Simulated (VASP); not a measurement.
Mg8SeS7:

```xyz
16
Lattice="0.0000 5.2141 5.2141 5.2141 0.0000 5.2141 5.2141 5.2141 0.0000" Properties=species:S:1:pos:R:3 pbc="T T T"
Se    2.5033    5.2358    5.0899
S     7.8133    5.3735    5.1398
S     5.2763    2.6178    5.1244
S     5.1593    7.8518    5.1228
S     5.1941    5.1102    2.5994
S     5.0841    5.1253    7.8334
S     2.6337    2.7165    2.6277
S     7.8250    7.7783    7.7053
Mg    0.0543    5.1437    5.1546
Mg    5.2305    5.1157    5.1559
Mg    7.8805    2.7528    5.2206
Mg    2.7470    2.5060    5.1547
Mg    2.7140    5.3343    7.8051
Mg    2.6704    5.2363    2.6161
Mg    0.0503    2.5338    2.5628
Mg    5.0688    2.5875    2.5859
```

Base run:

* Program: VASP 6.6.1
* Functional: PBEsol
* Potentials or basis: VASP PAW PBE potentials, release 64 (Se, S, Mg)
* Cutoff: 600 eV
* k mesh: 2 × 2 × 2, shifted
* Occupations: fermi-dirac, width 0.05 eV
* Spin: collinear spin
* Starting moments: [0.25, 0.25, 0.25, 0.25, 0.25, 0.25, 0.25, 0.25, 0.25, 0.25, 0.25, 0.25, 0.25, 0.25, 0.25, 0.25] μB

Its results: band gap on the k mesh 3.04 eV; pressure 1.2 GPa; net moment 0.00 μB per cell; largest force 1.452 eV/Å.

**Question.** The run is repeated on the same cell with these changes: moments at the start from [0.25, 0.25, 0.25, 0.25, 0.25, 0.25, 0.2 to [0.5, 0.5, 0.5, 0.5, 0.5, 0.5, 0.5, 0.5,; dispersion from none to D4. What comes out?

**Answer.** Band gap on the k mesh 3.04 eV; pressure -0.2 GPa; net moment 0.00 μB per cell; largest force 1.452 eV/Å.

Caveats: the PAW data sets were made with another functional, which shifts forces and pressure a little; a shifted mesh leaves out Γ, where band edges can lie.

A k mesh can miss the band edges.

Wall-clock times with 16 atoms in the input: PBEsol single point, 8.2 min; PBEsol+D4 single point, 8.6 min. They ran on one MPI rank of AMD EPYC 9R45 (Zen 5). Launch command: `mpirun -np 1 vasp_std > vasp.out`. The times give a sense of scale, and aren't a controlled comparison. The hosts were shared, so the times are rough.
